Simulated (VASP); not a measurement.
A run of VASP 6.6.1:

File INCAR:

```
PREC = Accurate
ENCUT = 600
EDIFF = 1E-6
ISMEAR = 0
SIGMA = 0.1
LREAL = False
LASPH = True
NELM = 100
ALGO = Normal
ISIF = 3
LWAVE = False
LCHARG = False
GGA = PS
IBRION = 2
NSW = 100
EDIFFG = -0.05
```

File KPOINTS:

```
Automatic mesh
0
Gamma
  9 9 9
```

File POSCAR:

```
ZnBrF
1.0
    1.6296188042      0.9408608553      5.1909426020
   -1.6296188042      0.9408608553      5.1909426020
    0.0000000000     -1.8817217105      5.1909426020
Zn Br F
1 1 1
Direct
    0.0000000000      0.0000000000      0.0000000000
    0.7500000000      0.7500000000      0.7500000000
    0.2500000000      0.2500000000      0.2500000000
```

Potentials or basis: VASP PAW PBE potentials, release 64 (Zn, Br, F).

The run is started by

```sh
$ cat potpaw_PBE.64/Zn/POTCAR potpaw_PBE.64/Br/POTCAR potpaw_PBE.64/F/POTCAR > POTCAR
$ mpirun -np 1 vasp_std > vasp.out
```

Hardware: 1 thread of Intel(R) Xeon(R) Platinum 8559C (Emerald Rapids) (shared host).

**Question.** Estimate the wall time of this run.

**Answer.** Run time: 15 min on 1 thread of Intel(R) Xeon(R) Platinum 8559C (Emerald Rapids), on a shared host, peak memory 0.42 GiB. Counts: scf iterations 85, k points 85, ion steps 10.
